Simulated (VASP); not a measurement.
Set up this calculation in VASP 6.6.1, as the native input.

```yaml
Task: single point
Functional: PBE
Potentials_or_basis: VASP PAW PBE potentials, release 64 (Be)
Cutoff: 520 eV
k_mesh: 28 × 14 × 1
Occupations: gaussian, width 0.1 eV
Spin: no spin polarisation
Dipole_correction: yes
Further_INCAR_settings: ALGO = Normal; EDIFF = 1e-06; NBANDS = 9
```

The structure of Be lies in POSCAR:

```
Be
1.0
    1.9992602674      0.0000000000      0.0000000000
    0.0000000000      3.9984747445      0.0000000000
    0.0000000000      0.0000000000     23.8000000000
Be
2
Direct
    0.0000000000      0.2500000000      0.2941176471
    0.0000000000      0.7500000000      0.2941176471
```

The input as run:

INCAR

```
SYSTEM = Be
  PREC = Accurate
  ENCUT = 520
  EDIFF = 1E-6
  ISMEAR = 0
  SIGMA = 0.1
  LREAL = .False.
  LASPH = .True.
  NELM = 100
  ALGO = Normal
  ISIF = 2
  LWAVE = .False.
  LCHARG = .False.
  LDIPOL = .True.
  IDIPOL = 3
  DIPOL = 0.5 0.5 0.294
  GGA = PE
  NBANDS = 9
```

KPOINTS

```
Automatic mesh
0
Gamma
  28 14 1
  0 0 0
```

Potentials or basis: VASP PAW PBE potentials, release 64 (Be).

Command:

```sh
$ cat potpaw_PBE.64/Be/POTCAR > POTCAR
$ mpirun -np 1 vasp_std > vasp.out
```

Results of the run:

```yaml
Band_gap_on_the_k_mesh: zero (band 2 reaches -0.24 eV, above the bottom of band 3 at -5.41 eV)
```

Wall time 2.5 min on 1 thread of Intel(R) Xeon(R) Platinum 8488C (Sapphire Rapids), on a shared host, peak memory 0.39 GiB.
